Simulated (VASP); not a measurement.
Input of a VASP 6.6.1 run:

The input INCAR:

```
SYSTEM = Hf2Si
PREC     = Accurate       ! precision mode
ENCUT    = 600            ! plane-wave cutoff, eV
EDIFF    = 1E-7           ! SCF threshold, eV
ISMEAR   = 0              ! smearing method
SIGMA    = 0.1            ! smearing width, eV
LREAL    = .FALSE.        ! projectors in reciprocal space
LASPH    = .TRUE.         ! aspherical terms in the spheres
NELM     = 100            ! most SCF steps
ALGO     = Fast           ! electronic algorithm
ISIF     = 3              ! what is computed and relaxed
LWAVE    = .FALSE.        ! write WAVECAR
LCHARG   = .FALSE.        ! write CHGCAR
GGA      = PS             ! functional
IBRION   = 2              ! ionic algorithm
NSW      = 100            ! ionic steps
EDIFFG   = -0.005         ! ionic threshold
```

Contents of KPOINTS:

```
Automatic mesh
0
G
  10 10 10
  0 0 0
```

Contents of POSCAR:

```
Hf2Si
1.0
   -3.2753522240      3.2753522240      2.5828233930
    3.2753522240     -3.2753522240      2.5828233930
    3.2753522240      3.2753522240     -2.5828233930
Hf Si
4 2
Direct
    0.8435136200      0.6564863800      0.5000000000
    0.3435136200      0.8435136200      0.1870272400
    0.1564863800      0.3435136200      0.5000000000
    0.6564863800      0.1564863800      0.8129727600
    0.7500000000      0.7500000000      0.0000000000
    0.2500000000      0.2500000000      0.0000000000
```

Potentials or basis: VASP PAW PBE potentials, release 64 (Hf_pv, Si).

Launch:

```console
$ cat potpaw_PBE.64/Hf_pv/POTCAR potpaw_PBE.64/Si/POTCAR > POTCAR
$ mpirun -np 1 vasp_std > vasp.out
```

Question: What does it give for the space group after relaxing (to 0.1 Å)?

Answer: I4/mcm (No. 140).

Question: What does it give for the relaxed cell?

Answer: a = 5.271 Å, b = 5.271 Å, c = 5.271 Å, α = 103.76°, β = 103.76°, γ = 121.63°.

Question: Predict the band gap on the k mesh.

Answer: Zero (bands 24 and 25 overlap by 0.81 eV).

Final structure:
```cif
data_structure
_symmetry_space_group_name_H-M 'P 1'
_symmetry_Int_Tables_number 1
_cell_length_a 5.2715
_cell_length_b 5.2715
_cell_length_c 5.2715
_cell_angle_alpha 103.756
_cell_angle_beta 103.756
_cell_angle_gamma 121.630
_cell_volume 108.89
loop_
_atom_site_label
_atom_site_type_symbol
_atom_site_fract_x
_atom_site_fract_y
_atom_site_fract_z
_atom_site_occupancy
Hf1 Hf 0.84334 0.65666 0.50000 1
Hf2 Hf 0.34334 0.84334 0.18668 1
Hf3 Hf 0.15666 0.34334 0.50000 1
Hf4 Hf 0.65666 0.15666 0.81332 1
Si1 Si 0.75000 0.75000 0.00000 1
Si2 Si 0.25000 0.25000 0.00000 1
```

Caveat: spin-orbit coupling is left out, which moves the levels of the heavy elements.

The PBEsol cell relaxation behind this (6 atoms in its input) needed 18 min on one MPI rank of Intel Xeon 6975P-C (Granite Rapids). The host was shared with other jobs, which can slow a run.
